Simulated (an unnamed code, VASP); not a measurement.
BN: VASP beside the unnamed code

```
B N
1.0
     2.48835    0.00000    0.00000
    -1.24418    2.15498    0.00000
     0.00000    0.00000    6.97137
B N
2 2
Direct
  0.33333 0.66667 0.25000
  0.66667 0.33333 0.75000
  0.33333 0.66667 0.75000
  0.66667 0.33333 0.25000
```

Change from the starting cell: normal strain along x +0.0000, normal strain along z +0.0733.

Alike in both runs: functional LDA; k mesh 12 × 12 × 4; occupations gaussian, width 0.05 eV; no spin polarisation.

The unnamed code relaxed the structure, and its values are those at the end. VASP's run is a single point on that final structure, the one shown.

|  | VASP | unnamed code |
| --- | --- | --- |
| version | VASP 6.6.1 | unnamed code |
| potentials or method | VASP PAW LDA potentials, release 64 (B, N), cutoff 520 eV | scalar-relativistic, plane waves, PAW |
| valence electrons in the cell | 16 | 16 |

|  | VASP | unnamed code | unnamed code less VASP |
| --- | --- | --- | --- |
| gap on the k mesh at the Fermi level (eV) | 4.18 | 4.19 | +0.012 |
| least direct gap on the mesh (eV) | 4.56 | 4.56 | +0.006 |
| pressure (GPa) | 0.1 | -0.5 | -0.58 |

LDA's correlation is that of Perdew and Zunger in VASP and of Perdew and Wang (1992) in the unnamed code. The unnamed code's warnings: stress scf threshold loose.

How long it took:

|  | VASP | unnamed code |
| --- | --- | --- |
| wall time | not given | 1.6 s |
| run on | 1 core | 1 thread |
| processor | AMD EPYC 9R45 (Zen 5) | Intel Xeon 6975P-C (Granite Rapids) |
| launch command | `mpirun -np 1 vasp_std > vasp.out` | `dft run input.yaml --threads 1 --pin off --max-ram 2048MiB --backend cpu --events-out ev --progress --plain --runs-dir out` |

Each time is that of a single run on a host shared with other jobs, which can slow it. The unnamed code's time covers its whole relaxation. The unnamed code was a development build.
